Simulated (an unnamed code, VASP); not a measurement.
**SrTiO3: VASP beside the unnamed code**

INCAR

```
ALGO = Normal
EDIFF = 1E-7
ENCUT = 520
GGA = PE
ISIF = 2
ISMEAR = 0
LASPH = T
LCHARG = T
LELF = T
LREAL = F
LVHAR = T
LWAVE = F
NBANDS = 28
NELM = 100
PREC = Accurate
SIGMA = 0.05
```

Contents of KPOINTS:

```
k-points
0
Gamma
  8 8 8
```

File POSCAR:

```
SrTiO3
1.0
    3.9364094381      0.0000000000      0.0000000000
    0.0000000000      3.9364094381      0.0000000000
    0.0000000000      0.0000000000      3.9364094381
Sr Ti O
1 1 3
Direct
    0.0513797989      0.0000000000      0.0000000000
    0.4576041176      0.5000000000      0.5000000000
   -0.0447162724      0.5000000000      0.5000000000
    0.4450866105      0.0000000000      0.5000000000
    0.4450866105      0.5000000000      0.0000000000
```

Input for the unnamed code:

```yaml
crystal:
  lattice:
    - [3.9364094381, 0.0, 0.0]
    - [0.0, 3.9364094381, 0.0]
    - [0.0, 0.0, 3.9364094381]
  atoms:
    - { symbol: Sr, position: [0.0513797989, 0.0, 0.0] }
    - { symbol: Ti, position: [0.4576041176, 0.5, 0.5] }
    - { symbol: O, position: [-0.0447162724, 0.5, 0.5] }
    - { symbol: O, position: [0.4450866105, 0.0, 0.5] }
    - { symbol: O, position: [0.4450866105, 0.5, 0.0] }
basis:
  ecutwfc: 520.0
kpoints:
  mp_grid: { grid: [8, 8, 8] }
hamiltonian:
  xc: pbe
  pseudopotentials: { kind: paw, paw: { folder: soft_1 } }
scf:
  occupations: { method: gaussian, width: 0.05 }
output:
  forces: true
  stress: true
  eigenvalues: true
```

Change from the starting cell: mode 1 frozen in at -0.096 Å and mode 7 at +0.230 Å (largest displacements).

Alike in both runs: task single point; functional PBE; k mesh 8 × 8 × 8; occupations gaussian, width 0.05 eV; no spin polarisation.

```csv
,VASP,unnamed code
version,VASP 6.6.1,unnamed code
potentials or method,"VASP PAW PBE potentials, release 64 (Sr_sv, Ti_sv, O)","scalar-relativistic, plane waves, PAW"
plane-wave cutoff (eV),520,520
valence electrons in the cell,40,40
```

```csv
,VASP,unnamed code,unnamed code less VASP
gap on the k mesh at the Fermi level (eV),1.71,1.73,+0.030
least direct gap on the mesh (eV),2.10,2.12,+0.018
pressure (GPa),4.4,3.7,-0.70
"traceless stress, the component that is largest in VASP (GPa)",-0.41,-0.38,+0.026
rms of the force components (eV/Å),0.507,0.488,-0.0191
```

Atom by atom the forces differ by 0.022 eV/Å (rms over components).

Time and hardware:

- unnamed code: 15 s of wall time on 2 threads of an Arm Neoverse N1, started by `dft run input.yaml --threads 2 --pin off --max-ram 4096MiB --backend cpu --events-out ev --progress --plain --runs-dir out`.

Each time is that of a single run on a host shared with other jobs, which can slow it. A time includes anything else that the run computed. The unnamed code was a development build.
